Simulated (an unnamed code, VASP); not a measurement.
**NbSi3 in VASP and in the unnamed code**

The input INCAR:

```
PREC = Accurate
ENCUT = 500
EDIFF = 1E-6
ISMEAR = -1
SIGMA = 0.0468
LREAL = False
LASPH = True
NELM = 120
ALGO = Normal
ISIF = 2
LWAVE = False
LCHARG = True
GGA = PE
LELF = True
LVHAR = True
NBANDS = 20
GGA_COMPAT = False
```

Contents of KPOINTS:

```
Automatic mesh
0
Gamma
  9 9 9
```

The input POSCAR:

```
NbSi3
1.0
    3.9702320000      0.0000000000      0.0000000000
    0.0000000000      3.9702320000      0.0000000000
    0.0000000000      0.0000000000      3.9702320000
Si Nb
3 1
Direct
    0.0000000000      0.5000000000      0.5000000000
    0.5000000000      0.0000000000      0.5000000000
    0.5000000000      0.5000000000      0.0000000000
    0.0000000000      0.0000000000      0.0000000000
```

Input for the unnamed code:

```yaml
crystal:
  lattice:
    - [3.970232, 0.0, 0.0]
    - [0.0, 3.970232, 0.0]
    - [0.0, 0.0, 3.970232]
  atoms:
    - { symbol: Si, position: [0.0, 0.5, 0.5] }
    - { symbol: Si, position: [0.5, 0.0, 0.5] }
    - { symbol: Si, position: [0.5, 0.5, 0.0] }
    - { symbol: Nb, position: [0.0, 0.0, 0.0] }
  symmetry: { tolerance: 0.0003 }
kpoints:
  mp_grid: { grid: [9, 9, 9], shift: [0, 0, 0] }
  band_path:
    path:
      - [0.0, 0.0, 0.0]
      - [0.0, 0.5, 0.0]
      - [0.5, 0.5, 0.0]
      - [0.0, 0.0, 0.0]
      - [0.5, 0.5, 0.5]
      - [0.0, 0.5, 0.0]
    npoints: 10
magnetization:
  spin_polarized: false
scf:
  occupations: { method: fermi_dirac, width: 0.0468 }
  lower_state_search: "off"
  max_iter: 200
hamiltonian:
  pseudopotentials: { kind: paw }
  xc: pbe
basis:
  ecutwfc: 420
  fft_grid_basis: typed
output:
  forces: true
  stress: true
  eigenvalues: true
  bader: true
  populations: true
  elf: true
  write_potential: true
  volumetric_format: npy
  dos:
    e_range: [-12, 8]
    de: 0.05
    projected: { site_lists: { Nb: [Nb], Si: [Si] } }
checkpoint:
  read: saved_state
```

Alike in both runs: task single point; functional PBE; k mesh 9 × 9 × 9; occupations fermi-dirac, width 0.0468 eV; no spin polarisation.

|  | VASP | unnamed code |
| --- | --- | --- |
| version | VASP 6.6.1 | unnamed code |
| potentials or method | VASP PAW PBE potentials, release 64 (Si, Nb_sv) | PAW plane waves |
| plane-wave cutoff (eV) | 500 | 420 |
| valence electrons in the cell | 25 | 25 |

|  | VASP | unnamed code | unnamed code less VASP |
| --- | --- | --- | --- |
| pressure (GPa) | -7.5 | -7.4 | +0.13 |
